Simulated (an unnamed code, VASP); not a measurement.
Two plane-wave programs on ZnSe

```
CELL_PARAMETERS angstrom
0.00000 2.83242 2.83242
2.83242 0.00000 2.83242
2.83242 2.83242 0.00000
ATOMIC_POSITIONS crystal
Zn 0.00000 0.00000 0.00000
Se 0.25000 0.25000 0.25000
```

Alike in both runs: task single point; functional r2SCANh; k mesh 6 × 6 × 6; no spin polarisation.

|  | VASP | unnamed code |
| --- | --- | --- |
| version | VASP 6.6.1 | unnamed code |
| potentials or method | VASP PAW PBE potentials, release 64 (Zn, Se) | plane waves, PAW |
| plane-wave cutoff (eV) | 520 | 500 |
| occupations | gaussian, width 0.01 eV | fixed |
| valence electrons in the cell | 18 | 28 |

|  | VASP | unnamed code | unnamed code less VASP |
| --- | --- | --- | --- |
| gap on the k mesh at the Fermi level (eV) | 2.48 | 2.48 | -0.008 |
| pressure (GPa) | 0.0 | 0.0 | -0.01 |

VASP's potentials were made for PBE, not for r2SCANh. VASP's potentials hold 18 valence electrons a cell and the unnamed code's 28, so a difference there can come from the potentials and not from the codes. The unnamed code's warnings: stress exchange threshold loose, stress scf threshold loose.

Cost of the runs:

- unnamed code: 146 s of wall time on 2 threads of an Arm Neoverse N1, started by `dft run input.yaml --threads 2 --pin off --max-ram 2211MiB --backend cpu --events-out ev --progress --plain --runs-dir out`.

Each run was timed once on a shared host, so it is rough. A time includes anything else that the run computed. The unnamed code was a development build. These times show the scale of the cost.
